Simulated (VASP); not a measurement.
# AlNi3 (Pm-3m) in VASP: single point with LDA

Aim: the single point of AlNi3 with LDA.

All numbers are computed with VASP 6.6.1; they aren't measurements. Logs are shortened: lines on timing, memory, paths and dates and some standing lists are left out, and cuts for length are marked.

## 1. The cell of the first run

It takes space group Pm-3m (No. 221, cubic). The conventional cell has a = 3.523 Å, b = 3.523 Å, c = 3.523 Å, α = 90.00°, β = 90.00°, γ = 90.00°. Al (site symmetry m-3m) has 12 Ni at 2.49 Å within 3.3 Å. Within 3.3 Å of Ni (site symmetry 4/mmm) lie 4 Al at 2.49 Å and 8 Ni at 2.49 Å.

## 2. Single point, LDA, collinear spin, ferromagnetic start

INCAR

```
PREC     = Accurate       # precision mode
ENCUT    = 600            # plane-wave cutoff, eV
EDIFF    = 1E-6           # SCF threshold, eV
ISMEAR   = -1             # smearing method
SIGMA    = 0.03           # smearing width, eV
LREAL    = False          # projectors in reciprocal space
LASPH    = True           # aspherical terms in the spheres
NELM     = 200            # most SCF steps
ALGO     = Normal         # electronic algorithm
ISIF     = 2              # what is computed and relaxed
LWAVE    = False          # write WAVECAR
LCHARG   = False          # write CHGCAR
ISPIN    = 2              # spin polarisation
MAGMOM   = 0 1.5 1.5 1.5  # initial moments
LORBIT   = 11             # projections on sites
LMAXMIX  = 4              # l up to which the mixer works
NBANDS   = 28             # bands
GGA_COMPAT= False
```

KPOINTS

```
regular mesh
0
Gamma
  8 8 8
```

POSCAR

```
AlNi3
1.0
    3.5230547267      0.0000000000      0.0000000000
    0.0000000000      3.5230547267      0.0000000000
    0.0000000000      0.0000000000      3.5230547267
Al Ni
1 3
Direct
    0.0000000000      0.0000000000      0.0000000000
    0.0000000000      0.5000000000      0.5000000000
    0.5000000000      0.0000000000      0.5000000000
    0.5000000000      0.5000000000      0.0000000000
```

Potentials or basis: VASP PAW LDA potentials, release 64 (Al, Ni).

On the command line:

```sh
$ cat potpaw_LDA.64/Al/POTCAR potpaw_LDA.64/Ni/POTCAR > POTCAR
$ mpirun -np 1 vasp_std > vasp.out
```

OUTCAR:

```text
PREC = Accurate
   ENCUT = 600
   EDIFF = 1E-6
   ISMEAR = -1
   LREAL = False
   LASPH = True
   NELM = 200
   ISIF = 2
   ISPIN = 2
   LORBIT = 11

 ion  position               nearest neighbor table
   1  0.000  0.000  0.000-   2 2.49   3 2.49   4 2.49   2 2.49   3 2.49   2 2.49   4 2.49   2 2.49
                             3 2.49   4 2.49   3 2.49   4 2.49
   2  0.000  0.500  0.500-   1 2.49   3 2.49   4 2.49   1 2.49   4 2.49   1 2.49   3 2.49   1 2.49
                             3 2.49   4 2.49   4 2.49   3 2.49
   3  0.500  0.000  0.500-   1 2.49   2 2.49   4 2.49   1 2.49   4 2.49   2 2.49   4 2.49   4 2.49
                             1 2.49   2 2.49   1 2.49   2 2.49
   4  0.500  0.500  0.000-   1 2.49   2 2.49   3 2.49   2 2.49   3 2.49   1 2.49   3 2.49   3 2.49
                             1 2.49   2 2.49   2 2.49   1 2.49

  LATTYP: Found a simple cubic cell.
 ALAT       =     3.5230547267

  Lattice vectors:

 A1 = (   3.5230547267,   0.0000000000,   0.0000000000)
 A2 = (   0.0000000000,   3.5230547267,   0.0000000000)
 A3 = (   0.0000000000,   0.0000000000,   3.5230547267)

Analysis of symmetry for initial positions (statically):
=====================================================================
 Subroutine PRICEL returns:
 Original cell was already a primitive cell.

 Routine SETGRP: Setting up the symmetry group for a
 simple cubic supercell.

 Subroutine GETGRP returns: Found 48 space group operations
 (whereof 48 operations were pure point group operations)
 out of a pool of 48 trial point group operations.

The static configuration has the point symmetry O_h .

Analysis of symmetry for dynamics (positions and initial velocities):
=====================================================================
 Subroutine PRICEL returns:
 Original cell was already a primitive cell.

 Routine SETGRP: Setting up the symmetry group for a
 simple cubic supercell.

 Subroutine GETGRP returns: Found 48 space group operations
 (whereof 48 operations were pure point group operations)
 out of a pool of 48 trial point group operations.

The dynamic configuration has the point symmetry O_h .

Analysis of structural, dynamic, and magnetic symmetry:
=====================================================================
 Subroutine PRICEL returns:
 Original cell was already a primitive cell.

 Routine SETGRP: Setting up the symmetry group for a
 simple cubic supercell.

 Subroutine GETGRP returns: Found 48 space group operations
 (whereof 48 operations were pure point group operations)
 out of a pool of 48 trial point group operations.

The overall configuration has the point symmetry O_h .

 Subroutine INISYM returns: Found 48 space group operations
 (whereof 48 operations are pure point group operations),
 and found     1 'primitive' translations

----------------------------------------------------------------------------------------

                                     Primitive cell

  volume of cell :      43.7279

  direct lattice vectors                    reciprocal lattice vectors
     3.523054727  0.000000000  0.000000000     0.283844583  0.000000000  0.000000000
     0.000000000  3.523054727  0.000000000     0.000000000  0.283844583  0.000000000
     0.000000000  0.000000000  3.523054727     0.000000000  0.000000000  0.283844583

  length of vectors
     3.523054727  3.523054727  3.523054727     0.283844583  0.283844583  0.283844583

  position of ions in fractional coordinates (direct lattice)
     0.000000000  0.000000000  0.000000000
     0.000000000  0.500000000  0.500000000
     0.500000000  0.000000000  0.500000000
     0.500000000  0.500000000  0.000000000

  ion indices of the primitive-cell ions
   primitive index   ion index
                 1           1
                 2           2
                 3           3
                 4           4

----------------------------------------------------------------------------------------

 KPOINTS: regular mesh

Automatic generation of k-mesh.
 Grid dimensions read from file:
 generate k-points for:    8    8    8

 Generating k-lattice:

  Cartesian coordinates                     Fractional coordinates (reciprocal lattice)
     0.035480573  0.000000000  0.000000000     0.125000000  0.000000000  0.000000000
     0.000000000  0.035480573  0.000000000     0.000000000  0.125000000  0.000000000
     0.000000000  0.000000000  0.035480573     0.000000000  0.000000000  0.125000000

  Length of vectors
     0.035480573  0.035480573  0.035480573

  Shift w.r.t. Gamma in fractional coordinates (k-lattice)
     0.000000000  0.000000000  0.000000000

 Subroutine IBZKPT returns following result:
 ===========================================

 Found     35 irreducible k-points:

 Following reciprocal coordinates:
            Coordinates               Weight
  0.000000  0.000000  0.000000      1.000000
  0.125000  0.000000  0.000000      6.000000
  0.250000  0.000000  0.000000      6.000000
  0.375000  0.000000  0.000000      6.000000
  0.500000  0.000000  0.000000      3.000000
  0.125000  0.125000  0.000000     12.000000
[... 16 lines left out ...]
  0.375000  0.375000  0.125000     24.000000
  0.500000  0.375000  0.125000     24.000000
 [... further k-points ...]
   k-points           NKPTS =     35   k-points in BZ     NKDIM =     35   number of bands    NBANDS=     28
   number of dos      NEDOS =    301   number of ions     NIONS =      4
   total plane-waves  NPLWV =  21952
   dimension x,y,z NGX =    28 NGY =   28 NGZ =   28
   dimension x,y,z NGXF=    56 NGYF=   56 NGZF=   56
   ions per type =               1   3
   NGX,Y,Z   is equivalent  to a cutoff of  13.21, 13.21, 13.21 a.u.
   NGXF,Y,Z  is equivalent  to a cutoff of  26.43, 26.43, 26.43 a.u.
 SYSTEM =  unknown system
   PREC   = accura    normal or accurate (medium, high low for compatibility)
   ISTART =      0    job   : 0-new  1-cont  2-samecut
   ICHARG =      2    charge: 1-file 2-atom 10-const
   ISPIN  =      2    spin polarized calculation?
   LNONCOLLINEAR =      F non collinear calculations
   LSORBIT =      F    spin-orbit coupling
   LASPH  =      T    aspherical Exc in radial PAW
   ENCUT  =  600.0 eV  44.10 Ry    6.64 a.u.   7.04  7.04  7.04*2*pi/ulx,y,z
   NELM   =    200;   NELMIN=  2; NELMDL= -5     # of ELM steps
   EDIFF  = 0.1E-05   stopping-criterion for ELM
   LREAL  =      F    real-space projection
   EDIFFG = 0.1E-04   stopping-criterion for IOM
   NSW    =      0    number of steps for IOM
   IBRION =     -1    ionic relax: 0-MD 1-quasi-New 2-CG
   NFREE  =      0    steps in history (QN), initial steepest desc. (CG)
   ISIF   =      2    stress and relaxation
   ISYM   =      2    0-nonsym 1-usesym 2-fastsym
   POTIM  = 0.5000    time-step for ionic-motion
   TEBEG  =    0.0;   TEEND  =   0.0 temperature during run
   PSTRESS=    0.0 pullay stress
   NELECT =      33.0000    total number of electrons
   NUPDOWN=      -1.0000    fix difference up-down
   EMIN   =  10.00;   EMAX   =-10.00  energy-range for DOS
   EFERMI =   0.00;   METHOD = LEGACY
   ISMEAR =    -1;   SIGMA  =   0.03  broadening in eV -4-tet -1-fermi 0-gaus
   EFERMI_NEDOS =   21; number of points for ismear=-14 and -15
   IALGO  =     38    algorithm
   IMIX   =      4    mixing-type and parameters
     AMIX     =   0.40;   BMIX     =  1.00
     AMIX_MAG =   1.60;   BMIX_MAG =  1.00
  volume/ion in A,a.u.               =      10.93        73.77
  Fermi-wavevector in a.u.,A,eV,Ry     =   1.490482  2.816603 30.225843  2.221537
  Thomas-Fermi vector in A             =   2.603258
   LORBIT       =     11    0 simple, 1 ext, 2 COOP (PROOUT), +10 PAW based schemes
   GGA     = CA    functional components
   LHFCALC =     F    Hartree Fock is set to
   AEXX    =    0.0000 exact exchange contribution
   IVDW    =     0    specifies the selected vdW correction
   LEPSILON=     F    determine dielectric tensor
   LRPA    =     F    only Hartree local field effects (RPA)
 spin polarized calculation
  energy-cutoff  :      600.00
  volume of cell :       43.73
 maximum number of plane-waves:      1492
   NGX = 15   NGY = 15   NGZ = 15

 number of electron      32.9999981 magnetization       0.5088164

 Free energy of the ion-electron system (eV)
  ---------------------------------------------------
  ext. energy  EPLUGINS =         0.00000000
  ---------------------------------------------------
  free energy    TOTEN  =       -25.79640534 eV

  energy without entropy =      -25.78356227  energy(sigma->0) =      -25.78998380

 E-fermi :   9.6100     XC(G=0): -13.1566

 val. band max:        9.6046099708   @ k =   0.5000   0.5000   0.3750
 cond. band min:       9.6132353324   @ k =   0.0000   0.0000   0.0000
 fundamental gap:      0.0086253616
 Fermi energy:         9.6099724315

 spin component 1

 k-point     1 :       0.0000    0.0000    0.0000
  band No.  band energies     occupation
      1      -0.4933      1.00000
      2       5.1782      1.00000
      3       5.8763      1.00000
      4       5.8763      1.00000
      5       6.2495      1.00000
      6       6.2495      1.00000
[... 20 lines left out ...]
     27      23.8083      0.00000
     28      23.8083      0.00000

 k-point     2 :       0.1250    0.0000    0.0000
  band No.  band energies     occupation
      1      -0.2985      1.00000
      2       5.2328      1.00000
      3       5.7635      1.00000
      4       6.0001      1.00000
      5       6.2823      1.00000
      6       6.2823      1.00000
[... 674 lines left out ...]
 k-point    24 :       0.5000    0.3750    0.1250
  band No.  band energies     occupation
      1       3.4544      1.00000
      2       4.3151      1.00000
      3       5.2090      1.00000
      4       6.3240      1.00000
      5       6.5699      1.00000
      6       6.9193      1.00000
[... 20 lines left out ...]
     27      24.6894      0.00000
     28      24.9673      0.00000

 [... further k-points ...]

 spin component 2

 k-point     1 :       0.0000    0.0000    0.0000
  band No.  band energies     occupation
      1      -0.4942      1.00000
      2       5.2581      1.00000
      3       5.9796      1.00000
      4       5.9796      1.00000
      5       6.4178      1.00000
      6       6.4178      1.00000
[... 20 lines left out ...]
     27      23.8234      0.00000
     28      23.8234      0.00000

 k-point     2 :       0.1250    0.0000    0.0000
  band No.  band energies     occupation
      1      -0.2994      1.00000
      2       5.3105      1.00000
      3       5.8575      1.00000
      4       6.1051      1.00000
      5       6.4468      1.00000
      6       6.4468      1.00000
[... 674 lines left out ...]
 k-point    24 :       0.5000    0.3750    0.1250
  band No.  band energies     occupation
      1       3.4615      1.00000
      2       4.3436      1.00000
      3       5.2669      1.00000
      4       6.4180      1.00000
      5       6.6541      1.00000
      6       7.0648      1.00000
[... 20 lines left out ...]
     27      24.6880      0.00000
     28      25.0016      0.00000

 [... further k-points ...]
[... 5 lines left out ...]
  --------------------------------------------------------------------------------------
  -------------------------------------------------------------------------------------
  Total       -1.9582439     -1.9582439     -1.9582439      0.0000000     -0.0000000      0.0000000
  in kB      -71.7495507    -71.7495507    -71.7495507      0.0000000     -0.0000000      0.0000000
  external PRESSURE =     -71.7495507 kB  Pullay stress =       0.0000000 kB

 VOLUME and BASIS-vectors are now :
 -----------------------------------------------------------------------------
  energy-cutoff  :      600.00
  volume of cell :       43.73
      direct lattice vectors                 reciprocal lattice vectors
     3.523054727  0.000000000  0.000000000     0.283844583  0.000000000  0.000000000
     0.000000000  3.523054727  0.000000000     0.000000000  0.283844583  0.000000000
     0.000000000  0.000000000  3.523054727     0.000000000  0.000000000  0.283844583

 POSITION                                       TOTAL-FORCE (eV/Angst)
 -----------------------------------------------------------------------------------
      0.00000      0.00000      0.00000         0.000000      0.000000      0.000000
      0.00000      1.76153      1.76153         0.000000      0.000000      0.000000
      1.76153      0.00000      1.76153         0.000000      0.000000      0.000000
      1.76153      1.76153      0.00000         0.000000      0.000000      0.000000
 -----------------------------------------------------------------------------------
    total drift:                                0.000000      0.000000      0.000000

  FREE ENERGIE OF THE ION-ELECTRON SYSTEM (eV)
  ---------------------------------------------------
  free  energy   TOTEN  =       -25.7964053375 eV

  energy  without entropy=      -25.7835622694  energy(sigma->0) =      -25.78998380

 total charge

# of ion       s       p       d       tot
------------------------------------------
    1        0.415   0.407   0.000   0.822
    2        0.510   0.541   8.415   9.466
    3        0.510   0.541   8.415   9.466
    4        0.510   0.541   8.415   9.466
--------------------------------------------------
tot          1.945   2.032  25.244  29.221

 magnetization (x)

# of ion       s       p       d       tot
------------------------------------------
    1       -0.000  -0.005   0.000  -0.006
    2       -0.002  -0.004   0.183   0.177
    3       -0.002  -0.004   0.183   0.177
    4       -0.002  -0.004   0.183   0.177
--------------------------------------------------
tot         -0.005  -0.018   0.548   0.525
```

It took 2.3 min on 1 thread of Intel Xeon 8481C, shared host; peak memory 0.19 GiB.

Results:

```
Free energy                                           : -25.7964 eV
Pressure                                              : -7.2 GPa
Net moment                                            : 0.51 μB per cell
Site moments                                          : Al -0.01; Ni +0.18 μB
Valence electrons inside the program's atomic spheres : Al 0.82; Ni 9.47
```

Caveat: the cell stands under tension.
